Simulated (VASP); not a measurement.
# Na (Fd-3m) in VASP: a series of runs

The runs below take Na through single point, with LDA.

Program: VASP 6.6.1. These are calculated values, not measurements. Logs are shortened: lines on timing, memory, paths and dates and some standing lists are left out, and cuts for length are marked.

### 1 The cell of the first run

Symmetry: Fd-3m, No. 227, cubic system. Conventional cell: a = 6.462 Å, b = 6.462 Å, c = 6.462 Å, α = 90.00°, β = 90.00°, γ = 90.00°. Na (site symmetry -43m) has 4 Na at 2.80 Å within 3.7 Å.

This isn't the form of Na at room conditions, which is bcc.

### 2 Single point, LDA (33.73 Å³/atom)

INCAR reads:

```
PREC = Accurate
ENCUT = 520
EDIFF = 1E-6
ISMEAR = -1
SIGMA = 0.08
LREAL = F
LASPH = T
NELM = 80
ALGO = Normal
ISIF = 2
LWAVE = F
LCHARG = F
NBANDS = 14
```

KPOINTS reads:

```
Automatic mesh
0
Gamma
  10 10 10
```

POSCAR reads:

```
Na
1.0
    0.0000000000      3.2310461815      3.2310461815
    3.2310461815      0.0000000000      3.2310461815
    3.2310461815      3.2310461815      0.0000000000
Na
2
Direct
   -0.1250000000     -0.1250000000     -0.1250000000
    0.1250000000      0.1250000000      0.1250000000
```

Potentials or basis: VASP PAW LDA potentials, release 64 (Na_pv).

The run is started by

```
> cat potpaw_LDA.64/Na_pv/POTCAR > POTCAR
> mpirun -np 1 vasp_std > vasp.out
```

OUTCAR:

```text
PREC = Accurate
   ENCUT = 520
   EDIFF = 1E-6
   ISMEAR = -1
   LREAL = F
   LASPH = T
   NELM = 80
   ISIF = 2

 ion  position               nearest neighbor table
   1  0.875  0.875  0.875-
   2  0.125  0.125  0.125-

  LATTYP: Found a face centered cubic cell.
 ALAT       =     6.4620923630

  Lattice vectors:

 A1 = (   0.0000000000,   3.2310461815,   3.2310461815)
 A2 = (   3.2310461815,   0.0000000000,   3.2310461815)
 A3 = (   3.2310461815,   3.2310461815,   0.0000000000)

Analysis of symmetry for initial positions (statically):
=====================================================================
 Subroutine PRICEL returns:
 Original cell was already a primitive cell.

 Routine SETGRP: Setting up the symmetry group for a
 face centered cubic supercell.

 Subroutine GETGRP returns: Found 48 space group operations
 (whereof 12 operations were pure point group operations)
 out of a pool of 48 trial point group operations.

The static configuration has the point symmetry D_3d.
 The point group associated with its full space group is O_h .

Analysis of symmetry for dynamics (positions and initial velocities):
=====================================================================
 Subroutine PRICEL returns:
 Original cell was already a primitive cell.

 Routine SETGRP: Setting up the symmetry group for a
 face centered cubic supercell.

 Subroutine GETGRP returns: Found 48 space group operations
 (whereof 12 operations were pure point group operations)
 out of a pool of 48 trial point group operations.

The dynamic configuration has the point symmetry D_3d.
 The point group associated with its full space group is O_h .

 Subroutine INISYM returns: Found 48 space group operations
 (whereof 12 operations are pure point group operations),
 and found     1 'primitive' translations

----------------------------------------------------------------------------------------

                                     Primitive cell

  volume of cell :      67.4620

  direct lattice vectors                    reciprocal lattice vectors
     0.000000000  3.231046182  3.231046182    -0.154748639  0.154748639  0.154748639
     3.231046182  0.000000000  3.231046182     0.154748639 -0.154748639  0.154748639
     3.231046182  3.231046182  0.000000000     0.154748639  0.154748639 -0.154748639

  length of vectors
     4.569389331  4.569389331  4.569389331     0.268032506  0.268032506  0.268032506

  position of ions in fractional coordinates (direct lattice)
     0.875000000  0.875000000  0.875000000
     0.125000000  0.125000000  0.125000000

  ion indices of the primitive-cell ions
   primitive index   ion index
                 1           1
                 2           2

----------------------------------------------------------------------------------------

 KPOINTS: Automatic mesh

Automatic generation of k-mesh.
 Grid dimensions read from file:
 generate k-points for:   10   10   10

 Generating k-lattice:

  Cartesian coordinates                     Fractional coordinates (reciprocal lattice)
    -0.015474864  0.015474864  0.015474864     0.100000000  0.000000000  0.000000000
     0.015474864 -0.015474864  0.015474864     0.000000000  0.100000000  0.000000000
     0.015474864  0.015474864 -0.015474864     0.000000000  0.000000000  0.100000000

  Length of vectors
     0.026803251  0.026803251  0.026803251

  Shift w.r.t. Gamma in fractional coordinates (k-lattice)
     0.000000000  0.000000000  0.000000000

 Subroutine IBZKPT returns following result:
 ===========================================

 Found     47 irreducible k-points:

 Following reciprocal coordinates:
            Coordinates               Weight
  0.000000  0.000000  0.000000      1.000000
  0.100000  0.000000  0.000000      8.000000
  0.200000  0.000000  0.000000      8.000000
  0.300000  0.000000  0.000000      8.000000
  0.400000  0.000000  0.000000      8.000000
  0.500000  0.000000  0.000000      4.000000
[... 16 lines left out ...]
  0.300000  0.300000  0.000000      6.000000
  0.400000  0.300000  0.000000     24.000000
 [... further k-points ...]
   k-points           NKPTS =     47   k-points in BZ     NKDIM =     47   number of bands    NBANDS=     14
   number of dos      NEDOS =    301   number of ions     NIONS =      2
   total plane-waves  NPLWV =  46656
   dimension x,y,z NGX =    36 NGY =   36 NGZ =   36
   dimension x,y,z NGXF=    72 NGYF=   72 NGZF=   72
   ions per type =               2
   NGX,Y,Z   is equivalent  to a cutoff of  13.10, 13.10, 13.10 a.u.
   NGXF,Y,Z  is equivalent  to a cutoff of  26.20, 26.20, 26.20 a.u.
 SYSTEM =  unknown system
   PREC   = accura    normal or accurate (medium, high low for compatibility)
   ISTART =      0    job   : 0-new  1-cont  2-samecut
   ICHARG =      2    charge: 1-file 2-atom 10-const
   ISPIN  =      1    spin polarized calculation?
   LNONCOLLINEAR =      F non collinear calculations
   LSORBIT =      F    spin-orbit coupling
   LASPH  =      T    aspherical Exc in radial PAW
   ENCUT  =  520.0 eV  38.22 Ry    6.18 a.u.   8.50  8.50  8.50*2*pi/ulx,y,z
   NELM   =     80;   NELMIN=  2; NELMDL= -5     # of ELM steps
   EDIFF  = 0.1E-05   stopping-criterion for ELM
   LREAL  =      F    real-space projection
   EDIFFG = 0.1E-04   stopping-criterion for IOM
   NSW    =      0    number of steps for IOM
   IBRION =     -1    ionic relax: 0-MD 1-quasi-New 2-CG
   NFREE  =      0    steps in history (QN), initial steepest desc. (CG)
   ISIF   =      2    stress and relaxation
   ISYM   =      2    0-nonsym 1-usesym 2-fastsym
   POTIM  = 0.5000    time-step for ionic-motion
   TEBEG  =    0.0;   TEEND  =   0.0 temperature during run
   PSTRESS=    0.0 pullay stress
   NELECT =      14.0000    total number of electrons
   NUPDOWN=      -1.0000    fix difference up-down
   EMIN   =  10.00;   EMAX   =-10.00  energy-range for DOS
   EFERMI =   0.00;   METHOD = LEGACY
   ISMEAR =    -1;   SIGMA  =   0.08  broadening in eV -4-tet -1-fermi 0-gaus
   EFERMI_NEDOS =   21; number of points for ismear=-14 and -15
   IALGO  =     38    algorithm
   IMIX   =      4    mixing-type and parameters
     AMIX     =   0.40;   BMIX     =  1.00
     AMIX_MAG =   1.60;   BMIX_MAG =  1.00
  volume/ion in A,a.u.               =      33.73       227.63
  Fermi-wavevector in a.u.,A,eV,Ry     =   0.969239  1.831597 12.781650  0.939425
  Thomas-Fermi vector in A             =   2.099275
   LORBIT       =      0    0 simple, 1 ext, 2 COOP (PROOUT), +10 PAW based schemes
   GGA     = CA    functional components
   LHFCALC =     F    Hartree Fock is set to
   AEXX    =    0.0000 exact exchange contribution
   IVDW    =     0    specifies the selected vdW correction
   LEPSILON=     F    determine dielectric tensor
   LRPA    =     F    only Hartree local field effects (RPA)
 non-spin polarized calculation
  energy-cutoff  :      520.00
  volume of cell :       67.46
 maximum number of plane-waves:      1849
 NGX is ok and might be reduce to    36

 number of electron      14.0000004 magnetization

 Free energy of the ion-electron system (eV)
  ---------------------------------------------------
  ext. energy  EPLUGINS =         0.00000000
  ---------------------------------------------------
  free energy    TOTEN  =        -2.04540115 eV

  energy without entropy =       -2.02657232  energy(sigma->0) =       -2.03598673

 E-fermi :   0.5318     XC(G=0):  -6.9488

 val. band max:        0.4907408118   @ k =  -0.4000   0.3000   0.0000
 cond. band min:       0.5730911533   @ k =  -0.4000   0.1000   0.0000
 fundamental gap:      0.0823503415
 Fermi energy:         0.5318374303

 k-point     1 :       0.0000    0.0000    0.0000
  band No.  band energies     occupation
      1     -25.0803      2.00000
      2     -25.0803      2.00000
      3     -25.0803      2.00000
      4     -24.9471      2.00000
      5     -24.9471      2.00000
      6     -24.9471      2.00000
      7      -3.0134      2.00000
      8       6.6574      0.00000
      9       6.6574      0.00000
     10       6.6574      0.00000
     11       6.8902      0.00000
     12       6.8902      0.00000
     13       6.8902      0.00000
     14       9.2953      0.00000

 k-point     2 :       0.1000    0.0000    0.0000
  band No.  band energies     occupation
      1     -25.0820      2.00000
      2     -25.0820      2.00000
      3     -25.0805      2.00000
      4     -24.9476      2.00000
      5     -24.9454      2.00000
      6     -24.9454      2.00000
      7      -2.9012      2.00000
      8       5.2960      0.00000
      9       6.2388      0.00000
     10       6.2388      0.00000
     11       7.4740      0.00000
     12       7.4740      0.00000
     13       7.4812      0.00000
     14       8.7441      0.00000

 k-point     3 :       0.2000    0.0000    0.0000
  band No.  band energies     occupation
      1     -25.0865      2.00000
      2     -25.0865      2.00000
      3     -25.0813      2.00000
      4     -24.9486      2.00000
      5     -24.9412      2.00000
      6     -24.9412      2.00000
      7      -2.5663      2.00000
      8       3.7081      0.00000
      9       5.9034      0.00000
     10       5.9034      0.00000
     11       7.4700      0.00000
     12       7.7135      0.00000
     13       7.7135      0.00000
     14       8.5368      0.00000
[... 324 lines left out ...]
 k-point    23 :       0.3000    0.3000    0.0000
  band No.  band energies     occupation
      1     -25.1039      2.00000
      2     -25.1039      2.00000
      3     -25.0550      2.00000
      4     -24.9774      2.00000
      5     -24.9250      2.00000
      6     -24.9250      2.00000
      7      -1.6834      2.00000
      8       3.8518      0.00000
      9       4.1872      0.00000
     10       4.1872      0.00000
     11       4.9207      0.00000
     12       4.9677      0.00000
     13      10.5746      0.00000
     14      11.0142      0.00000

 k-point    24 :       0.4000    0.3000    0.0000
  band No.  band energies     occupation
      1     -25.1091      2.00000
      2     -25.1077      2.00000
      3     -25.0474      2.00000
      4     -24.9858      2.00000
      5     -24.9215      2.00000
      6     -24.9205      2.00000
      7      -1.1397      2.00000
      8       2.9977      0.00000
      9       3.0424      0.00000
     10       4.0341      0.00000
     11       4.7748      0.00000
     12       5.7694      0.00000
     13      10.2253      0.00000
     14      11.2863      0.00000

 [... further k-points ...]

------------------------ aborting loop because EDIFF is reached ----------------------------------------

  FORCE on cell =-STRESS in cart. coord.  units (eV):
  Direction    XX          YY          ZZ          XY          YZ          ZX
  --------------------------------------------------------------------------------------
  -------------------------------------------------------------------------------------
  Total        0.9931559      0.9931559      0.9931559     -0.0000000     -0.0000000      0.0000000
  in kB       23.5867727     23.5867727     23.5867727     -0.0000000     -0.0000000      0.0000000
  external PRESSURE =      23.5867727 kB  Pullay stress =       0.0000000 kB

 VOLUME and BASIS-vectors are now :
 -----------------------------------------------------------------------------
  energy-cutoff  :      520.00
  volume of cell :       67.46
      direct lattice vectors                 reciprocal lattice vectors
     0.000000000  3.231046182  3.231046182    -0.154748639  0.154748639  0.154748639
     3.231046182  0.000000000  3.231046182     0.154748639 -0.154748639  0.154748639
     3.231046182  3.231046182  0.000000000     0.154748639  0.154748639 -0.154748639

 POSITION                                       TOTAL-FORCE (eV/Angst)
 -----------------------------------------------------------------------------------
      5.65433      5.65433      5.65433        -0.000000      0.000000     -0.000000
      0.80776      0.80776      0.80776         0.000000     -0.000000      0.000000
 -----------------------------------------------------------------------------------
    total drift:                                0.000000      0.000000      0.000000

  FREE ENERGIE OF THE ION-ELECTRON SYSTEM (eV)
  ---------------------------------------------------
  free  energy   TOTEN  =        -2.0454011481 eV

  energy  without entropy=       -2.0265723178  energy(sigma->0) =       -2.03598673
```

Wall time 23 s (1 thread of Intel Xeon Platinum 8275CL at 3.00GHz (Skylake/Cascade Lake), shared host); peak memory 0.17 GiB.

Results:

| Property | Result |
| --- | --- |
| Free energy | -2.0454 eV |
| Pressure | 2.4 GPa |
| Band gap on the k mesh | zero (bands 7 and 8 overlap by 1.32 eV) |

Levels at points of the mesh, in eV from the Fermi level:
| k point | band 5 | band 6 | band 7 | band 8 | band 9 | band 10 |
| --- | --- | --- | --- | --- | --- | --- |
| (0.00, 0.00, 0.00) | -25.48 | -25.48 | -3.55 | 6.13 | 6.13 | 6.13 |
| (0.50, 0.00, 0.00) | -25.46 | -25.46 | -0.92 | -0.70 | 5.33 | 5.33 |
| (0.50, 0.50, 0.00) | -25.45 | -25.45 | 0.07 | 0.07 | 3.17 | 3.17 |

### 3 Single point, LDA (38.55 Å³/atom)

This run uses another cell than the first one, of 38.55 Å³/atom.

INCAR reads:

```
  PREC = Accurate
  ENCUT = 520
  EDIFF = 1E-6
  ISMEAR = -1
  SIGMA = 0.08
  LREAL = False
  LASPH = True
  NELM = 60
  ALGO = Normal
  ISIF = 2
  LWAVE = False
  LCHARG = False
  NBANDS = 14
```

KPOINTS reads:

```
regular mesh
0
Gamma
  10 10 10
```

POSCAR reads:

```
Na
1.0
    0.0000000000      3.3781102118      3.3781102118
    3.3781102118      0.0000000000      3.3781102118
    3.3781102118      3.3781102118      0.0000000000
Na
2
Direct
   -0.1250000000     -0.1250000000     -0.1250000000
    0.1250000000      0.1250000000      0.1250000000
```

Potentials or basis: VASP PAW LDA potentials, release 64 (Na_pv).

The run is started by

```
> cat potpaw_LDA.64/Na_pv/POTCAR > POTCAR
> mpirun -np 1 vasp_std > vasp.out
```

OUTCAR:

```text
PREC = Accurate
   ENCUT = 520
   EDIFF = 1E-6
   ISMEAR = -1
   LREAL = False
   LASPH = True
   NELM = 60
   ISIF = 2

 ion  position               nearest neighbor table
   1  0.875  0.875  0.875-
   2  0.125  0.125  0.125-

  LATTYP: Found a face centered cubic cell.
 ALAT       =     6.7562204236

  Lattice vectors:

 A1 = (   0.0000000000,   3.3781102118,   3.3781102118)
 A2 = (   3.3781102118,   0.0000000000,   3.3781102118)
[... 593 lines left out ...]

------------------------ aborting loop because EDIFF is reached ----------------------------------------

  FORCE on cell =-STRESS in cart. coord.  units (eV):
  Direction    XX          YY          ZZ          XY          YZ          ZX
  --------------------------------------------------------------------------------------
  -------------------------------------------------------------------------------------
  Total        0.5606050      0.5606050      0.5606050      0.0000000     -0.0000000      0.0000000
  in kB       11.6497375     11.6497375     11.6497375      0.0000000     -0.0000000      0.0000000
  external PRESSURE =      11.6497375 kB  Pullay stress =       0.0000000 kB

 VOLUME and BASIS-vectors are now :
 -----------------------------------------------------------------------------
  energy-cutoff  :      520.00
  volume of cell :       77.10
      direct lattice vectors                 reciprocal lattice vectors
     0.000000000  3.378110212  3.378110212    -0.148011749  0.148011749  0.148011749
     3.378110212  0.000000000  3.378110212     0.148011749 -0.148011749  0.148011749
     3.378110212  3.378110212  0.000000000     0.148011749  0.148011749 -0.148011749

 POSITION                                       TOTAL-FORCE (eV/Angst)
 -----------------------------------------------------------------------------------
      5.91169      5.91169      5.91169        -0.000000     -0.000000     -0.000000
      0.84453      0.84453      0.84453         0.000000      0.000000      0.000000
 -----------------------------------------------------------------------------------
    total drift:                                0.000000      0.000000      0.000000

  FREE ENERGIE OF THE ION-ELECTRON SYSTEM (eV)
  ---------------------------------------------------
  free  energy   TOTEN  =        -2.1502476211 eV

  energy  without entropy=       -2.1308482113  energy(sigma->0) =       -2.14054792
```

OSZICAR:

```text
N       E                     dE             d eps       ncg     rms          rms(c)
DAV:   1     0.969878053647E+02    0.96988E+02   -0.76124E+03  1316   0.952E+02
DAV:   2     0.145526500524E+01   -0.95533E+02   -0.94653E+02  1358   0.271E+02
DAV:   3    -0.210723420431E+01   -0.35625E+01   -0.35593E+01  1688   0.601E+01
DAV:   4    -0.215776833269E+01   -0.50534E-01   -0.50532E-01  1484   0.761E+00
DAV:   5    -0.215891900745E+01   -0.11507E-02   -0.11507E-02  1706   0.117E+00    0.270E-01
DAV:   6    -0.215367039992E+01    0.52486E-02   -0.20040E-03  1846   0.572E-01    0.165E-01
DAV:   7    -0.215029530881E+01    0.33751E-02   -0.28765E-03  1842   0.515E-01    0.273E-02
DAV:   8    -0.215024732999E+01    0.47979E-04   -0.35606E-04  1652   0.280E-01    0.412E-03
DAV:   9    -0.215024762107E+01   -0.29108E-06   -0.41005E-06  1616   0.224E-02
   1 F= -.21502476E+01 E0= -.21405479E+01  d E =-.193994E-01
```

Wall time 23 s (1 thread of Intel Xeon Platinum 8275CL at 3.00GHz (Skylake/Cascade Lake), shared host); peak memory 0.17 GiB.

What came out:

```
Free energy            : -2.1502 eV
Pressure               : 1.2 GPa
Band gap on the k mesh : zero (bands 7 and 8 overlap by 1.10 eV)
```

[end of part 1 of 2]

The gap in the log of VASP goes by the Fermi energy; the results here count the filled bands.